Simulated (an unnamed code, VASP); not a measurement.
**Two plane-wave programs on BaAlC3N3**

INCAR

```
PREC = Accurate ; ENCUT = 520
EDIFF = 1E-6 ; ISMEAR = 0
SIGMA = 0.1 ; LREAL = Auto
LASPH = True ; NELM = 150
ALGO = Fast ; ISIF = 2
LWAVE = False ; LCHARG = False
ISPIN = 2 ; MAGMOM = 0 0 0 0 1 1 1 1 1 1 1 1 1 1 1 1
LORBIT = 11 ; GGA = PE
NBANDS = 58
```

Contents of KPOINTS:

```
regular mesh
0
Gamma
  4 4 4
```

File POSCAR:

```
BaAlC3N3
1.0
    0.0000000000      5.0075000000      5.0075000000
    5.0075000000      0.0000000000      5.0075000000
    5.0075000000      5.0075000000      0.0000000000
Ba Al C N
2 2 6 6
Direct
    0.2500000000      0.2500000000      0.2500000000
    0.7500000000      0.7500000000      0.7500000000
    0.0000000000      0.0000000000      0.0000000000
    0.5000000000      0.5000000000      0.5000000000
    0.8127808300      0.1872191700      0.1872191700
    0.1872191700      0.8127808300      0.1872191700
    0.1872191700      0.1872191700      0.8127808300
    0.1872191700      0.8127808300      0.8127808300
    0.8127808300      0.1872191700      0.8127808300
    0.8127808300      0.8127808300      0.1872191700
    0.6959560700      0.3040439300      0.3040439300
    0.3040439300      0.6959560700      0.3040439300
    0.3040439300      0.3040439300      0.6959560700
    0.3040439300      0.6959560700      0.6959560700
    0.6959560700      0.3040439300      0.6959560700
    0.6959560700      0.6959560700      0.3040439300
```

Input for the unnamed code:

```yaml
crystal:
  lattice:
    - [0.0, 5.0075, 5.0075]
    - [5.0075, 0.0, 5.0075]
    - [5.0075, 5.0075, 0.0]
  atoms:
    - { symbol: Ba, position: [0.25, 0.25, 0.25] }
    - { symbol: Ba, position: [0.75, 0.75, 0.75] }
    - { symbol: Al, position: [0.0, 0.0, 0.0] }
    - { symbol: Al, position: [0.5, 0.5, 0.5] }
    - { symbol: C, position: [0.81278083, 0.18721917, 0.18721917], spin: 1.0 }
    - { symbol: C, position: [0.18721917, 0.81278083, 0.18721917], spin: 1.0 }
    - { symbol: C, position: [0.18721917, 0.18721917, 0.81278083], spin: 1.0 }
    - { symbol: C, position: [0.18721917, 0.81278083, 0.81278083], spin: 1.0 }
    - { symbol: C, position: [0.81278083, 0.18721917, 0.81278083], spin: 1.0 }
    - { symbol: C, position: [0.81278083, 0.81278083, 0.18721917], spin: 1.0 }
    - { symbol: "N", position: [0.69595607, 0.30404393, 0.30404393], spin: 1.0 }
    - { symbol: "N", position: [0.30404393, 0.69595607, 0.30404393], spin: 1.0 }
    - { symbol: "N", position: [0.30404393, 0.30404393, 0.69595607], spin: 1.0 }
    - { symbol: "N", position: [0.30404393, 0.69595607, 0.69595607], spin: 1.0 }
    - { symbol: "N", position: [0.69595607, 0.30404393, 0.69595607], spin: 1.0 }
    - { symbol: "N", position: [0.69595607, 0.69595607, 0.30404393], spin: 1.0 }
basis:
  ecutwfc: 420
kpoints:
  mp_grid: { grid: [4, 4, 4] }
hamiltonian:
  xc: pbe
scf:
  occupations: { method: gaussian, width: 0.1 }
  lower_state_search: "off"
output:
  forces: true
  stress: true
  eigenvalues: true
  populations: true
magnetization:
  spin_polarized: true
```

Alike in both runs: task single point; functional PBE; k mesh 4 × 4 × 4; occupations gaussian, width 0.1 eV; collinear spin.

|  | VASP | unnamed code |
| --- | --- | --- |
| version | VASP 6.6.1 | unnamed code |
| potentials or method | VASP PAW PBE potentials, release 64 (Ba_sv, Al, C, N) | scalar-relativistic, plane waves, PAW |
| plane-wave cutoff (eV) | 520 | 420 |
| valence electrons in the cell | 80 | 80 |

|  | VASP | unnamed code | unnamed code less VASP |
| --- | --- | --- | --- |
| gap on the k mesh at the Fermi level (eV) | none | none | - |
| pressure (GPa) | 9.7 | 9.1 | -0.59 |
| rms of the force components (eV/Å) | 1.924 | 1.735 | -0.1891 |
| net moment per atom (μB) | 0.00 | 0.00 | 0.000 |

Atom by atom the forces differ by 0.204 eV/Å (rms over components). A gap of «none» marks a metal or a gap that the smearing closes. The unnamed code's warnings: seeded moment not kept.

Neither program's run includes spin-orbit coupling. Noted on VASP's run: the standard files for N, O and F lose accuracy on very short bonds.

Time and hardware:

- unnamed code: 11 s of wall time on 1 thread of an AMD EPYC 9R45 (Zen 5), started by `dft run input.yaml --threads 1 --pin off --max-ram 2560MiB --backend cpu --events-out ev --progress --plain --runs-dir out`.

Each run was timed once on a host shared with other jobs, which can slow it. A time includes anything else that the run computed. The unnamed code was a development build. These times show the scale of the cost.
